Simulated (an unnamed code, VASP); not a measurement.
## One calculation of MgO, two programs

```
Mg O
1.0
     4.16071    0.00000    0.00000
     0.00000   -4.16071    0.00000
     0.00000    0.00000   -4.16071
Mg O
4 4
Direct
  0.91163 0.08837 0.04999
  0.50000 0.50000 0.00000
  0.50000 0.00000 0.50000
  0.00000 0.50000 0.50000
  0.50000 0.00000 0.00000
  0.00000 0.50000 0.00000
  0.00000 0.00000 0.50000
  0.50000 0.50000 0.50000
```

Alike in both runs: task single point; functional LDA; k mesh 6 × 6 × 6; occupations gaussian, width 0.05 eV; no spin polarisation.

|  | VASP | unnamed code |
| --- | --- | --- |
| version | VASP 6.6.1 | unnamed code |
| potentials or method | VASP PAW LDA potentials, release 64 (Mg_sv, O) | scalar-relativistic, plane waves, PAW |
| plane-wave cutoff (eV) | 840 | 420 |
| valence electrons in the cell | 64 | 64 |

```tsv
	VASP	unnamed code	unnamed code less VASP
gap on the k mesh at the Fermi level (eV)	4.92	4.91	-0.008
least direct gap on the mesh (eV)	4.92	4.91	-0.008
pressure (GPa)	10.3	9.6	-0.67
traceless stress, the component that is largest in VASP (GPa)	-5.85	-5.68	+0.171
rms of the force components (eV/Å)	1.642	1.601	-0.0413
```

The unnamed code warns that its potentials were made for another functional, while VASP's fit it. LDA's correlation is that of Perdew and Zunger in VASP and of Perdew and Wang (1992) in the unnamed code. Atom by atom the forces differ by 0.046 eV/Å (rms over components).

Cost of the runs:

|  | VASP | unnamed code |
| --- | --- | --- |
| wall time | not given | 17 s |
| run on | 1 core | 2 threads |
| processor | AMD EPYC 9R45 (Zen 5) | Arm Neoverse N1 |
| launch command | `mpirun -np 1 vasp_std > vasp.out` | `dft run input.yaml --threads 2 --pin off --max-ram 4096MiB --backend cpu --events-out ev --progress --plain --runs-dir out` |

Each run was timed once on a shared host, so it is rough. A time includes anything else that the run computed. The unnamed code was a development build. These times show the scale of the cost.
